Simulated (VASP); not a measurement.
Write the native input for VASP 6.6.1 that does the following.

```yaml
Task: single point
Functional: LDA
Potentials_or_basis: VASP PAW LDA potentials, release 64 (Ni_sv_GW, O)
Cutoff: 600 eV
k_mesh: 12 × 12 × 6
Occupations: gaussian, width 0.05 eV
Spin: no spin polarisation
Dipole_correction: no
Further_INCAR_settings: ALGO = Normal; EDIFF = 1e-06; NBANDS = 22
```

The structure of NiO2 lies in POSCAR:

```
NiO2
1.0
    2.8940625823      0.0000000000      0.0000000000
   -1.4470312911      2.5063317164      0.0000000000
    0.0000000000      0.0000000000      3.8331858902
Ni O
1 2
Direct
    0.0000000000      0.0000000000      0.5000000000
    0.6666666667      0.3333333333      0.7067356968
    0.3333333333      0.6666666667      0.2932643032
```

This cell differs from its parent crystal: atoms shifted along a free coordinate, c/a of the conventional cell at fixed volume 1.3245.

The input as run:

INCAR

```
PREC = Accurate
ENCUT = 600
EDIFF = 1E-6
ISMEAR = 0
SIGMA = 0.05
LREAL = F
LASPH = T
NELM = 120
ALGO = Normal
ISIF = 2
LWAVE = F
LCHARG = T
GGA = CA
LELF = T
LVHAR = T
NBANDS = 22
GGA_COMPAT = F
```

KPOINTS

```
Automatic mesh
0
Gamma
  12 12 6
```

Potentials or basis: VASP PAW LDA potentials, release 64 (Ni_sv_GW, O).

Launch:

```console
$ cat potpaw_LDA.64/Ni_sv_GW/POTCAR potpaw_LDA.64/O/POTCAR > POTCAR
$ mpirun -np 1 vasp_std > vasp.out
```

Results of the run:

* Pressure: -2.7 GPa
* Largest force: 1.245 eV/Å
* Band gap on the k mesh: 0.41 eV (least direct gap 0.80 eV)

Caveat: the stress differs along the axes, from -9 to 10 GPa; the run has no spin polarisation; forces of over 1 eV/Å act on the atoms, so gaps and moduli don't describe the material at rest.

Wall time 60 s on 1 thread of AMD EPYC 7R13 Processor (Zen 3) (shared host), peak memory 0.18 GiB.
